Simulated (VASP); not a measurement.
Runs of VASP 6.6.1 on CdH2O2. The structure is that of space group P-3m1 (No. 164), or close to it. The cells are those of the table. 

```tsv
cell	gap on the mesh (eV)	pressure (GPa)	largest force (eV/Å)
a = 3.787, b = 3.787, c = 4.001 Å, angles 90.0, 90.0, 120.0°, 5 atoms	1.38	15.7	12.15
a = 3.564, b = 3.564, c = 4.518 Å, angles 90.0, 90.0, 120.0°, 5 atoms	1.62	(b)	2.14
a = 3.615, b = 3.615, c = 4.392 Å, angles 90.0, 90.0, 120.0°, 5 atoms	(a)	4.8	3.91
a = 3.308, b = 3.308, c = 5.243 Å, angles 90.0, 90.0, 120.0°, 5 atoms	1.13	-6.4	3.42
a = 3.459, b = 3.459, c = 4.796 Å, angles 90.0, 90.0, 120.0°, 5 atoms	1.55	-1.9	0.81
a = 3.406, b = 3.406, c = 4.948 Å, angles 90.0, 90.0, 120.0°, 5 atoms	1.46	-3.6	1.91
a = 3.711, b = 3.711, c = 4.166 Å, angles 90.0, 90.0, 120.0°, 5 atoms	1.51	10.4	8.07
```

Alike in all rows: task single point; level PBEsol; potentials or basis VASP PAW PBE potentials, release 64 (Cd, H, O); no spin polarisation; k mesh 12 × 12 × 8; cutoff (eV) 520; smearing gaussian 0.05 eV.

Q: Estimate the missing entries.

A: (a) 1.60; (b) 2.3.

Caveats: the PAW data sets were made with another functional, which shifts forces and pressure a little; the stress differs along the axes, from -10 to 67 GPa (at least some runs); the stress differs along the axes, from -3 to 12 GPa (at least some runs); the stress differs along the axes, from -4 to 23 GPa (at least some runs); the stress differs along the axes, from -31 to 6 GPa (at least some runs); the stress differs along the axes, from -8 to 1 GPa (at least some runs); the stress differs along the axes, from -17 to 3 GPa (at least some runs).

A k mesh can miss the band edges, and the runs leave out spin-orbit coupling on Cd.

Cost: 7 timed runs behind this (PBEsol single point; inputs of 5 atoms) took 50 to 66 s of wall time each (median 58 s), on one MPI rank of Intel Xeon 6975P-C (Granite Rapids). Launch command: `mpirun -np 1 vasp_std > vasp.out`. The hosts were shared, so the times are rough.
